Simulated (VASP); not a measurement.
Input of a VASP 6.6.1 run:

INCAR

```
SYSTEM = NaF
  ALGO = Normal
  EDIFF = 1E-6
  ENCUT = 520
  GGA = PE
  ISIF = 2
  ISMEAR = -1
  LASPH = .TRUE.
  LCHARG = .FALSE.
  LREAL = .FALSE.
  LWAVE = .FALSE.
  NBANDS = 22
  NELM = 100
  PREC = Accurate
  SIGMA = 0.02
```

KPOINTS

```
k-points
0
G
  12 12 6
  0 0 0
```

Contents of POSCAR:

```
NaF
1.0
    3.9405010189      0.0000000000      0.0000000000
   -1.9702505094      3.4125739860      0.0000000000
    0.0000000000      0.0000000000      4.6563376348
Na F
2 2
Direct
    0.3333333333      0.6666666667      0.2500000000
    0.6666666667      0.3333333333      0.7500000000
    0.6666666667      0.3333333333      0.2500000000
    0.3333333333      0.6666666667      0.7500000000
```

Potentials or basis: VASP PAW PBE potentials, release 64 (Na_pv, F).

Launch:

```sh
$ cat potpaw_PBE.64/Na_pv/POTCAR potpaw_PBE.64/F/POTCAR > POTCAR
$ mpirun -np 1 vasp_std > vasp.out
```

**Question.** Estimate the pressure.

**Answer.** 0.0 GPa.

**Question.** What does it give for the band gap on the k mesh?

**Answer.** 5.49 eV.

A k mesh can miss the band edges.

Run time: the PBE single point behind this (4 atoms in its input) took 62 s on one MPI rank of Intel Xeon Platinum 8488C (Sapphire Rapids). The host was shared with other jobs, which can slow a run.
